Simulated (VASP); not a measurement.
A run of VASP 6.6.1 is set up as follows.

INCAR

```
ALGO     = Normal         # electronic algorithm
EDIFF    = 1E-6           # SCF threshold, eV
ENCUT    = 520            # plane-wave cutoff, eV
GGA      = PE             # functional
GGA_COMPAT= F            
ISIF     = 2              # what is computed and relaxed
ISMEAR   = -1             # smearing method
ISPIN    = 2              # spin polarisation
IVDW     = 12             # dispersion correction
LASPH    = T              # aspherical terms in the spheres
LCHARG   = F              # write CHGCAR
LORBIT   = 11             # projections on sites
LREAL    = F              # projectors in reciprocal space
LWAVE    = F              # write WAVECAR
MAGMOM   = 1 1 1 1 1 1 1 1 1 1 1 1 1 1 1 1 1 1 1 1 # initial moments
NBANDS   = 80             # bands
NELM     = 200            # most SCF steps
PREC     = Accurate       # precision mode
SIGMA    = 0.05           # smearing width, eV
```

KPOINTS

```
k-points
0
Gamma
  1 1 1
```

POSCAR

```
O
1.0
    6.2227270000      0.0000000000      0.0000000000
    0.0000000000      5.9905930000      0.0000000000
    0.0000000000      0.0000000000      7.6157190000
O
20
Direct
    0.1705522354      1.0490280345      0.5217629484
    0.3115515111      1.0466910371      0.6363680173
    0.7333440789      0.9010794090      0.4208269764
    0.5593528368      0.8053626744      0.4139596012
    0.8570840405      0.3016395873      0.1287074799
    0.9654931029      0.2061899381      0.2385723528
    0.7442235534      0.4896009460      0.6297763875
    0.6915456841      0.3199516308      0.5536968998
    0.4341665640     -0.0085467332      0.9587407308
    0.5491000971     -0.0879044863      1.0766153531
   -0.0521636254      0.7110481383      1.0418714241
    0.0846413478      0.7460363273      1.1506070536
    0.4109934439      0.2570363234      0.2807220172
    0.4465566302      0.4474348366      0.2302474658
    0.1597691816      0.5066443339      0.5892549344
    0.1328356523      0.6235108945      0.4584727982
    0.8811410174      0.0843155260      0.8154712641
    0.7804456149     -0.0605282315      0.7449854702
    0.3664791979      0.6190539067      0.8661296458
    0.4049028665      0.4164529288      0.8628207002
```

Potentials or basis: VASP PAW PBE potentials, release 64 (O).

Launch:

```console
$ cat potpaw_PBE.64/O/POTCAR > POTCAR
$ mpirun -np 1 vasp_gam > vasp.out
```

(1) Estimate the largest force.

(2) Estimate the net moment.

Results:

(1) 2.798 eV/Å.

(2) 20.00 μB per cell.

Caveat: the k points lie up to 1.05 Å⁻¹ apart, too coarse for converged energies, forces and pressures; the standard files for N, O and F lose accuracy on very short bonds; the atoms stand as in a frame of molecular dynamics.

The PBE+D3(BJ) single point behind this (20 atoms in its input) needed 76 s on one MPI rank of Intel Xeon 8481C. The host was shared with other jobs.
